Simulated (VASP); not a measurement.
# NdHf3 (P-62m) in VASP: single point with PBE

Aim: the single point of NdHf3 with PBE.

Everything below comes from runs of VASP 6.6.1. Logs are shortened: lines on timing, memory, paths and dates and some standing lists are left out, and cuts for length are marked.

### Step 1. The cell of the first run

The structure is hexagonal, space group P-62m (No. 189). The conventional cell has a = 5.097 Å, b = 5.097 Å, c = 5.631 Å, α = 90.00°, β = 90.00°, γ = 120.00°. Nd (site symmetry -62m) has 12 Hf at 3.34 to 4.34 Å within 4.4 Å. Hf (site symmetry m2m) has 6 Hf at 2.87 to 3.10 Å and 2 Nd at 3.34 Å within 3.8 Å.

The cell was generated, and may not be a known phase.

### Step 2. Single point, PBE

Input file INCAR:

```
PREC = Accurate
ENCUT = 600
EDIFF = 1E-6
ISMEAR = 0
SIGMA = 0.2
LREAL = False
LASPH = True
NELM = 200
ALGO = Normal
ISIF = 2
LWAVE = False
LCHARG = False
GGA = PE
NBANDS = 30
GGA_COMPAT = False
LMAXMIX = 6
```

Input file KPOINTS:

```
regular mesh
0
Gamma
  6 6 3
```

Input file POSCAR:

```
NdHf3
1.0
    5.0965225896     -0.0000000036      0.0000000000
   -2.5482612917      4.4137180354      0.0000000000
    0.0000000000      0.0000000000      5.6312990462
Nd Hf
1 3
Direct
    0.0000000000      0.0000000000      0.0000000000
    0.3514121277      0.0000000000      0.5000000000
    0.0000000000      0.3514121277      0.5000000000
    0.6485878723      0.6485878723      0.5000000000
```

Potentials or basis: VASP PAW PBE potentials, release 64 (Nd, Hf_pv).

Launch:

```sh
$ cat potpaw_PBE.64/Nd/POTCAR potpaw_PBE.64/Hf_pv/POTCAR > POTCAR
$ mpirun -np 1 vasp_std > vasp.out
```

OUTCAR:

```text
PREC = Accurate
   ENCUT = 600
   EDIFF = 1E-6
   ISMEAR = 0
   LREAL = False
   LASPH = True
   NELM = 200
   ISIF = 2
   GGA = PE

 ion  position               nearest neighbor table
   1  0.000  0.000  0.000-   2 3.34   2 3.34   4 3.34   4 3.34   3 3.34   3 3.34
   2  0.351  0.000  0.500-   3 2.87   4 2.87   3 2.87   4 2.87   4 3.10   3 3.10   1 3.34   1 3.34

   3  0.000  0.351  0.500-   4 2.87   2 2.87   4 2.87   2 2.87   2 3.10   4 3.10   1 3.34   1 3.34

   4  0.649  0.649  0.500-   3 2.87   3 2.87   2 2.87   2 2.87   2 3.10   3 3.10   1 3.34   1 3.34

  LATTYP: Found a hexagonal cell.
 ALAT       =     5.0965225896
 C/A-ratio  =     1.1049296745

  Lattice vectors:

 A1 = (   5.0965225896,  -0.0000000036,   0.0000000000)
 A2 = (  -2.5482612917,   4.4137180354,   0.0000000000)
 A3 = (   0.0000000000,   0.0000000000,   5.6312990462)

Analysis of symmetry for initial positions (statically):
=====================================================================
 Subroutine PRICEL returns:
 Original cell was already a primitive cell.

 Routine SETGRP: Setting up the symmetry group for a
 hexagonal supercell.

 Subroutine GETGRP returns: Found 12 space group operations
 (whereof 12 operations were pure point group operations)
 out of a pool of 24 trial point group operations.

The static configuration has the point symmetry D_3h.

Analysis of symmetry for dynamics (positions and initial velocities):
=====================================================================
 Subroutine PRICEL returns:
 Original cell was already a primitive cell.

 Routine SETGRP: Setting up the symmetry group for a
 hexagonal supercell.

 Subroutine GETGRP returns: Found 12 space group operations
 (whereof 12 operations were pure point group operations)
 out of a pool of 24 trial point group operations.

The dynamic configuration has the point symmetry D_3h.

 Subroutine INISYM returns: Found 12 space group operations
 (whereof 12 operations are pure point group operations),
 and found     1 'primitive' translations

----------------------------------------------------------------------------------------

                                     Primitive cell

  volume of cell :     126.6739

  direct lattice vectors                    reciprocal lattice vectors
     5.096522590 -0.000000004  0.000000000     0.196212218  0.113283177  0.000000000
    -2.548261292  4.413718035  0.000000000     0.000000000  0.226566353  0.000000000
     0.000000000  0.000000000  5.631299046     0.000000000  0.000000000  0.177578919

  length of vectors
     5.096522590  5.096522590  5.631299046     0.226566353  0.226566353  0.177578919

  position of ions in fractional coordinates (direct lattice)
     0.000000000  0.000000000  0.000000000
     0.351412128  0.000000000  0.500000000
     0.000000000  0.351412128  0.500000000
     0.648587872  0.648587872  0.500000000

  ion indices of the primitive-cell ions
   primitive index   ion index
                 1           1
                 2           2
                 3           3
                 4           4

----------------------------------------------------------------------------------------

 KPOINTS: regular mesh

Automatic generation of k-mesh.
 Grid dimensions read from file:
 generate k-points for:    6    6    3

 Generating k-lattice:

  Cartesian coordinates                     Fractional coordinates (reciprocal lattice)
     0.032702036  0.018880529  0.000000000     0.166666667  0.000000000  0.000000000
     0.000000000  0.037761059  0.000000000     0.000000000  0.166666667  0.000000000
     0.000000000  0.000000000  0.059192973     0.000000000  0.000000000  0.333333333

  Length of vectors
     0.037761059  0.037761059  0.059192973

  Shift w.r.t. Gamma in fractional coordinates (k-lattice)
     0.000000000  0.000000000  0.000000000

 Subroutine IBZKPT returns following result:
 ===========================================

 Found     14 irreducible k-points:

 Following reciprocal coordinates:
            Coordinates               Weight
  0.000000  0.000000  0.000000      1.000000
  0.166667  0.000000  0.000000      6.000000
  0.333333  0.000000  0.000000      6.000000
  0.500000  0.000000  0.000000      3.000000
  0.166667  0.166667  0.000000      6.000000
  0.333333  0.166667  0.000000     12.000000
  0.333333  0.333333  0.000000      2.000000
  0.000000  0.000000  0.333333      2.000000
  0.166667  0.000000  0.333333     12.000000
  0.333333  0.000000  0.333333     12.000000
  0.500000  0.000000  0.333333      6.000000
  0.166667  0.166667  0.333333     12.000000
  0.333333  0.166667  0.333333     24.000000
  0.333333  0.333333  0.333333      4.000000
   k-points           NKPTS =     14   k-points in BZ     NKDIM =     14   number of bands    NBANDS=     30
   number of dos      NEDOS =    301   number of ions     NIONS =      4
   total plane-waves  NPLWV =  84672
   dimension x,y,z NGX =    42 NGY =   42 NGZ =   48
   dimension x,y,z NGXF=    84 NGYF=   84 NGZF=   96
   ions per type =               1   3
   NGX,Y,Z   is equivalent  to a cutoff of  13.70, 13.70, 14.17 a.u.
   NGXF,Y,Z  is equivalent  to a cutoff of  27.40, 27.40, 28.34 a.u.
 SYSTEM =  unknown system
   PREC   = accura    normal or accurate (medium, high low for compatibility)
   ISTART =      0    job   : 0-new  1-cont  2-samecut
   ICHARG =      2    charge: 1-file 2-atom 10-const
   ISPIN  =      1    spin polarized calculation?
   LNONCOLLINEAR =      F non collinear calculations
   LSORBIT =      F    spin-orbit coupling
   LASPH  =      T    aspherical Exc in radial PAW
   ENCUT  =  600.0 eV  44.10 Ry    6.64 a.u.  10.18 10.18 11.25*2*pi/ulx,y,z
   NELM   =    200;   NELMIN=  2; NELMDL= -5     # of ELM steps
   EDIFF  = 0.1E-05   stopping-criterion for ELM
   LREAL  =      F    real-space projection
[... 7 lines left out ...]
   TEBEG  =    0.0;   TEEND  =   0.0 temperature during run
   PSTRESS=    0.0 pullay stress
   NELECT =      44.0000    total number of electrons
   NUPDOWN=      -1.0000    fix difference up-down
   EMIN   =  10.00;   EMAX   =-10.00  energy-range for DOS
   EFERMI =   0.00;   METHOD = LEGACY
   ISMEAR =     0;   SIGMA  =   0.20  broadening in eV -4-tet -1-fermi 0-gaus
   EFERMI_NEDOS =   21; number of points for ismear=-14 and -15
   IALGO  =     38    algorithm
   IMIX   =      4    mixing-type and parameters
     AMIX     =   0.40;   BMIX     =  1.00
     AMIX_MAG =   1.60;   BMIX_MAG =  1.00
  volume/ion in A,a.u.               =      31.67       213.71
  Fermi-wavevector in a.u.,A,eV,Ry     =   1.150792  2.174681 18.018485  1.324321
  Thomas-Fermi vector in A             =   2.287453
   LORBIT       =      0    0 simple, 1 ext, 2 COOP (PROOUT), +10 PAW based schemes
   GGA     = PE    functional components
   LHFCALC =     F    Hartree Fock is set to
   AEXX    =    0.0000 exact exchange contribution
   IVDW    =     0    specifies the selected vdW correction
   LEPSILON=     F    determine dielectric tensor
   LRPA    =     F    only Hartree local field effects (RPA)
 non-spin polarized calculation
 Gauss-broadening in eV      SIGMA  =   0.20
  energy-cutoff  :      600.00
  volume of cell :      126.67
 maximum number of plane-waves:      4252
 NGX is ok and might be reduce to    42

 number of electron      43.9999999 magnetization

 Free energy of the ion-electron system (eV)
  ---------------------------------------------------
  ext. energy  EPLUGINS =         0.00000000
  ---------------------------------------------------
  free energy    TOTEN  =       -31.35040748 eV

  energy without entropy =      -30.80920582  energy(sigma->0) =      -31.07980665

 E-fermi :   3.0247     XC(G=0):  -9.5941

 val. band max:        3.0139108748   @ k =   0.5000   0.0000   0.3333
 cond. band min:       3.0319811342   @ k =   0.3333   0.1667   0.0000
 fundamental gap:      0.0180702593
 Fermi energy:         3.0246671568

 k-point     1 :       0.0000    0.0000    0.0000
  band No.  band energies     occupation
      1     -34.0947      2.00000
      2     -27.8454      2.00000
      3     -27.6589      2.00000
      4     -27.6589      2.00000
      5     -27.5927      2.00000
      6     -27.4547      2.00000
[... 22 lines left out ...]
     29       3.6697      0.00001
     30       4.1582      0.00000

 k-point     2 :       0.1667    0.0000    0.0000
  band No.  band energies     occupation
      1     -34.0945      2.00000
      2     -27.9256      2.00000
      3     -27.7398      2.00000
      4     -27.5760      2.00000
      5     -27.4970      2.00000
      6     -27.3805      2.00000
[... 22 lines left out ...]
     29       3.7576      0.00000
     30       4.0164      0.00000

 k-point     3 :       0.3333    0.0000    0.0000
  band No.  band energies     occupation
      1     -34.0942      2.00000
      2     -27.9929      2.00000
      3     -27.7346      2.00000
      4     -27.5321      2.00000
      5     -27.4146      2.00000
      6     -27.3861      2.00000
[... 22 lines left out ...]
     29       3.4661      0.00180
     30       3.7309      0.00000

 k-point     4 :       0.5000    0.0000    0.0000
  band No.  band energies     occupation
      1     -34.0940      2.00000
      2     -28.0216      2.00000
      3     -27.6015      2.00000
      4     -27.4884      2.00000
      5     -27.4538      2.00000
      6     -27.4458      2.00000
[... 286 lines left out ...]
     29       3.9068      0.00000
     30       4.0511      0.00000

 k-point    13 :       0.3333    0.1667    0.3333
  band No.  band energies     occupation
      1     -34.0946      2.00000
      2     -27.9495      2.00000
      3     -27.7249      2.00000
      4     -27.4964      2.00000
      5     -27.4360      2.00000
      6     -27.4347      2.00000
[... 22 lines left out ...]
     29       3.7714      0.00000
     30       3.9053      0.00000

 k-point    14 :       0.3333    0.3333    0.3333
  band No.  band energies     occupation
      1     -34.0945      2.00000
      2     -27.7890      2.00000
      3     -27.7890      2.00000
      4     -27.6159      2.00000
      5     -27.4595      2.00000
      6     -27.4595      2.00000
[... 22 lines left out ...]
     29       3.9390      0.00000
     30       4.4961      0.00000

------------------------ aborting loop because EDIFF is reached ----------------------------------------

  FORCE on cell =-STRESS in cart. coord.  units (eV):
  Direction    XX          YY          ZZ          XY          YZ          ZX
  --------------------------------------------------------------------------------------
  -------------------------------------------------------------------------------------
  Total       -0.5397882     -0.5397882     -1.3135809      0.0000000      0.0000000      0.0000000
  in kB       -6.8272656     -6.8272656    -16.6142327      0.0000000      0.0000000      0.0000000
  external PRESSURE =     -10.0895880 kB  Pullay stress =       0.0000000 kB

 VOLUME and BASIS-vectors are now :
 -----------------------------------------------------------------------------
  energy-cutoff  :      600.00
  volume of cell :      126.67
      direct lattice vectors                 reciprocal lattice vectors
     5.096522590 -0.000000004  0.000000000     0.196212218  0.113283177  0.000000000
    -2.548261292  4.413718035  0.000000000     0.000000000  0.226566353  0.000000000
     0.000000000  0.000000000  5.631299046     0.000000000  0.000000000  0.177578919

 POSITION                                       TOTAL-FORCE (eV/Angst)
 -----------------------------------------------------------------------------------
      0.00000      0.00000      0.00000         0.000000      0.000000      0.000000
      1.79098     -0.00000      2.81565        -0.171397      0.000000     -0.000000
     -0.89549      1.55103      2.81565         0.085699     -0.148434     -0.000000
      1.65277      2.86268      2.81565         0.085699      0.148434      0.000000
 -----------------------------------------------------------------------------------
    total drift:                                0.000000      0.000000      0.000000

  FREE ENERGIE OF THE ION-ELECTRON SYSTEM (eV)
  ---------------------------------------------------
  free  energy   TOTEN  =       -31.3504074813 eV

  energy  without entropy=      -30.8092058230  energy(sigma->0) =      -31.07980665
```

Wall time 5.8 min (1 thread of Intel Xeon 8481C, shared host); peak memory 0.32 GiB.

What came out:

```
Free energy            : -31.3504 eV
Pressure               : -1.0 GPa
Largest force          : 0.171 eV/Å
Band gap on the k mesh : zero (bands 22 and 23 overlap by 0.07 eV)
```

Forces on the atoms (eV/Å):
```
Nd   0.000  0.000  0.000
Hf  -0.171  0.000  0.000
Hf   0.086 -0.148  0.000
Hf   0.086  0.148  0.000
```

Stress tensor (GPa, compression positive):
```
-0.68  0.00  0.00
 0.00 -0.68  0.00
 0.00  0.00 -1.66
```

Caveat: the k points lie up to 0.37 Å⁻¹ apart; the highest band is partly filled, so the run has too few bands; spin-orbit coupling is left out, which moves the levels of the heavy elements; semilocal functionals describe open f shells poorly, which spoils levels, moments and volumes. Spin polarisation is off, so any magnetic state and its effect on volume and gap are missing.
